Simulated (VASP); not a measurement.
# Si (Fd-3m) in VASP: single point with PBE

Aim: the single point of Si with PBE.

All numbers are computed with VASP 6.6.1; they aren't measurements. Logs are shortened: lines on timing, memory, paths and dates and some standing lists are left out, and cuts for length are marked.

## Step 1: The cell of the first run

It takes space group Fd-3m (No. 227, cubic). Conventional cell: a = 5.440 Å, b = 5.440 Å, c = 5.440 Å, α = 90.00°, β = 90.00°, γ = 90.00°. Si (site symmetry -43m) has 4 Si at 2.36 Å within 3.1 Å.

## Step 2: Single point, PBE

INCAR reads:

```
SYSTEM = Si
ALGO = Normal
EDIFF = 1E-6
ENCUT = 500
GGA = PE
GGA_COMPAT = .False.
ISIF = 2
ISMEAR = 0
LASPH = .True.
LCHARG = .False.
LREAL = .False.
LWAVE = .False.
NBANDS = 11
NELM = 120
PREC = Accurate
SIGMA = 0.02
```

KPOINTS reads:

```
k-points
0
Gamma
  12 12 12
  0 0 0
```

POSCAR reads:

```
Si
1.0
    0.0000000000      2.7200000000      2.7200000000
    2.7200000000      0.0000000000      2.7200000000
    2.7200000000      2.7200000000      0.0000000000
Si
2
Direct
    0.0000000000      0.0000000000      0.0000000000
    0.2500000000      0.2500000000      0.2500000000
```

Potentials or basis: VASP PAW PBE potentials, release 64 (Si).

Launch:

```sh
$ cat potpaw_PBE.64/Si/POTCAR > POTCAR
$ mpirun -np 1 vasp_std > vasp.out
```

OUTCAR:

```text
SYSTEM = Si
   EDIFF = 1E-6
   ENCUT = 500
   GGA = PE
   ISIF = 2
   ISMEAR = 0
   LASPH = .True.
   LREAL = .False.
   NELM = 120
   PREC = Accurate

 ion  position               nearest neighbor table
   1  0.000  0.000  0.000-   2 2.36   2 2.36   2 2.36   2 2.36
   2  0.250  0.250  0.250-   1 2.36   1 2.36   1 2.36   1 2.36

  LATTYP: Found a face centered cubic cell.
 ALAT       =     5.4400000000

  Lattice vectors:

 A1 = (   0.0000000000,   2.7200000000,   2.7200000000)
 A2 = (   2.7200000000,   0.0000000000,   2.7200000000)
 A3 = (   2.7200000000,   2.7200000000,   0.0000000000)

Analysis of symmetry for initial positions (statically):
=====================================================================
 Subroutine PRICEL returns:
 Original cell was already a primitive cell.

 Routine SETGRP: Setting up the symmetry group for a
 face centered cubic supercell.

 Subroutine GETGRP returns: Found 48 space group operations
 (whereof 24 operations were pure point group operations)
 out of a pool of 48 trial point group operations.

The static configuration has the point symmetry T_d .
 The point group associated with its full space group is O_h .

Analysis of symmetry for dynamics (positions and initial velocities):
=====================================================================
 Subroutine PRICEL returns:
 Original cell was already a primitive cell.

 Routine SETGRP: Setting up the symmetry group for a
 face centered cubic supercell.

 Subroutine GETGRP returns: Found 48 space group operations
 (whereof 24 operations were pure point group operations)
 out of a pool of 48 trial point group operations.

The dynamic configuration has the point symmetry T_d .
 The point group associated with its full space group is O_h .

 Subroutine INISYM returns: Found 48 space group operations
 (whereof 24 operations are pure point group operations),
 and found     1 'primitive' translations

----------------------------------------------------------------------------------------

                                     Primitive cell

  volume of cell :      40.2473

  direct lattice vectors                    reciprocal lattice vectors
     0.000000000  2.720000000  2.720000000    -0.183823529  0.183823529  0.183823529
     2.720000000  0.000000000  2.720000000     0.183823529 -0.183823529  0.183823529
     2.720000000  2.720000000  0.000000000     0.183823529  0.183823529 -0.183823529

  length of vectors
     3.846660890  3.846660890  3.846660890     0.318391693  0.318391693  0.318391693

[... 88 lines left out ...]
   POTIM  = 0.5000    time-step for ionic-motion
   TEBEG  =    0.0;   TEEND  =   0.0 temperature during run
   PSTRESS=    0.0 pullay stress
   NELECT =       8.0000    total number of electrons
   NUPDOWN=      -1.0000    fix difference up-down
   EMIN   =  10.00;   EMAX   =-10.00  energy-range for DOS
   EFERMI =   0.00;   METHOD = LEGACY
   ISMEAR =     0;   SIGMA  =   0.02  broadening in eV -4-tet -1-fermi 0-gaus
   EFERMI_NEDOS =   21; number of points for ismear=-14 and -15
   IALGO  =     38    algorithm
   IMIX   =      4    mixing-type and parameters
     AMIX     =   0.40;   BMIX     =  1.00
     AMIX_MAG =   1.60;   BMIX_MAG =  1.00
  volume/ion in A,a.u.               =      20.12       135.80
  Fermi-wavevector in a.u.,A,eV,Ry     =   0.955416  1.805475 12.419671  0.912820
  Thomas-Fermi vector in A             =   2.084252
   LORBIT       =      0    0 simple, 1 ext, 2 COOP (PROOUT), +10 PAW based schemes
   GGA     = PE    functional components
   LHFCALC =     F    Hartree Fock is set to
   AEXX    =    0.0000 exact exchange contribution
   IVDW    =     0    specifies the selected vdW correction
   LEPSILON=     F    determine dielectric tensor
   LRPA    =     F    only Hartree local field effects (RPA)
 non-spin polarized calculation
 Gauss-broadening in eV      SIGMA  =   0.02
  energy-cutoff  :      500.00
  volume of cell :       40.25
 maximum number of plane-waves:      1036
   NGX = 13   NGY = 13   NGZ = 13

 number of electron       8.0000001 magnetization

 Free energy of the ion-electron system (eV)
  ---------------------------------------------------
  ext. energy  EPLUGINS =         0.00000000
  ---------------------------------------------------
  free energy    TOTEN  =       -10.84689013 eV

  energy without entropy =      -10.84689013  energy(sigma->0) =      -10.84689013

 E-fermi :   5.9294     XC(G=0):  -9.3893

 val. band max:        5.7736745163   @ k =   0.0000   0.0000   0.0000
 cond. band min:       6.3559586595   @ k =   0.4167   0.4167   0.0000
 fundamental gap:      0.5822841431
 Fermi energy:         5.9294005854

 k-point     1 :       0.0000    0.0000    0.0000
  band No.  band energies     occupation
      1      -6.1484      2.00000
      2       5.7737      2.00000
      3       5.7737      2.00000
      4       5.7737      2.00000
      5       8.3375      0.00000
      6       8.3375      0.00000
      7       8.3375      0.00000
      8       9.0883      0.00000
      9      13.4914      0.00000
     10      13.4914      0.00000
     11      13.7130      0.00000
[... 309 lines left out ...]
 k-point    24 :      -0.4167    0.1667    0.0000
  band No.  band energies     occupation
      1      -3.5572      2.00000
      2      -0.9671      2.00000
      3       2.7979      2.00000
      4       4.1909      2.00000
      5       7.9593      0.00000
      6       9.8312      0.00000
      7      10.1669      0.00000
      8      13.7328      0.00000
      9      14.3093      0.00000
     10      14.5462      0.00000
     11      16.9185      0.00000

 [... further k-points ...]

------------------------ aborting loop because EDIFF is reached ----------------------------------------

  FORCE on cell =-STRESS in cart. coord.  units (eV):
  Direction    XX          YY          ZZ          XY          YZ          ZX
  --------------------------------------------------------------------------------------
  -------------------------------------------------------------------------------------
  Total        0.3643633      0.3643633      0.3643633     -0.0000000      0.0000000     -0.0000000
  in kB       14.5046913     14.5046913     14.5046913     -0.0000000      0.0000000     -0.0000000
  external PRESSURE =      14.5046913 kB  Pullay stress =       0.0000000 kB

 VOLUME and BASIS-vectors are now :
 -----------------------------------------------------------------------------
  energy-cutoff  :      500.00
  volume of cell :       40.25
      direct lattice vectors                 reciprocal lattice vectors
     0.000000000  2.720000000  2.720000000    -0.183823529  0.183823529  0.183823529
     2.720000000  0.000000000  2.720000000     0.183823529 -0.183823529  0.183823529
     2.720000000  2.720000000  0.000000000     0.183823529  0.183823529 -0.183823529

 POSITION                                       TOTAL-FORCE (eV/Angst)
 -----------------------------------------------------------------------------------
      0.00000      0.00000      0.00000        -0.000000      0.000000     -0.000000
      1.36000      1.36000      1.36000         0.000000     -0.000000      0.000000
 -----------------------------------------------------------------------------------
    total drift:                                0.000000      0.000000     -0.000000

  FREE ENERGIE OF THE ION-ELECTRON SYSTEM (eV)
  ---------------------------------------------------
  free  energy   TOTEN  =       -10.8468901259 eV

  energy  without entropy=      -10.8468901259  energy(sigma->0) =      -10.84689013
```

Run time: 18 s. Hardware: 1 thread of Intel Xeon 8481C, shared host; peak memory 0.16 GiB.

What came out:

```
Free energy            : -10.8469 eV
Pressure               : 1.5 GPa
Band gap on the k mesh : 0.58 eV (least direct gap 2.56 eV)
```

A k mesh can miss the band edges.
